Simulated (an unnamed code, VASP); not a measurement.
## CdTeH2 in VASP and in the unnamed code

```
Cd Te H
1.0
     4.67955    0.00000    0.00000
    -2.33977    4.05261    0.00000
     0.00000    0.00000   18.52995
Cd Te H
1 1 2
Direct
  0.33333 0.66667 0.24447
  0.66667 0.33333 0.21587
  0.92715 0.07285 0.43875
  0.07285 0.92715 0.43875
```

Alike in both runs: task single point; functional PBE; dispersion D3(BJ); k mesh 6 × 6 × 1; occupations gaussian, width 0.05 eV; no spin polarisation.

|  | VASP | unnamed code |
| --- | --- | --- |
| version | VASP 6.6.1 | unnamed code |
| potentials or method | VASP PAW PBE potentials, release 64 (Cd, Te, H), cutoff 400 eV | scalar-relativistic, plane waves, PAW |
| valence electrons in the cell | 20 | 38 |

```csv
,VASP,unnamed code,unnamed code less VASP
gap on the k mesh at the Fermi level (eV),1.28,1.29,+0.009
least direct gap on the mesh (eV),1.28,1.29,+0.009
rms of the force components (eV/Å),1.899,1.896,-0.0026
```

Atom by atom the forces differ by 0.004 eV/Å (rms over components). VASP's potentials hold 20 valence electrons a cell and the unnamed code's 38, so a difference there can come from the potentials and not from the codes.

Spin-orbit coupling is off throughout.

Run times:

|  | VASP | unnamed code |
| --- | --- | --- |
| wall time | not given | 11 s |
| run on | 1 core | 1 thread |
| processor | Intel Xeon Platinum 8488C (Sapphire Rapids) | Intel Xeon Platinum 8259CL (Skylake/Cascade Lake) |
| launch command | `mpirun -np 1 vasp_std > vasp.out` | `dft run input.yaml --threads 1 --pin off --max-ram 3072MiB --backend cpu --events-out ev --progress --plain --runs-dir out` |

Each time is that of a single run on a host shared with other jobs, which can slow it. A time includes anything else that the run computed. The unnamed code was a development build.
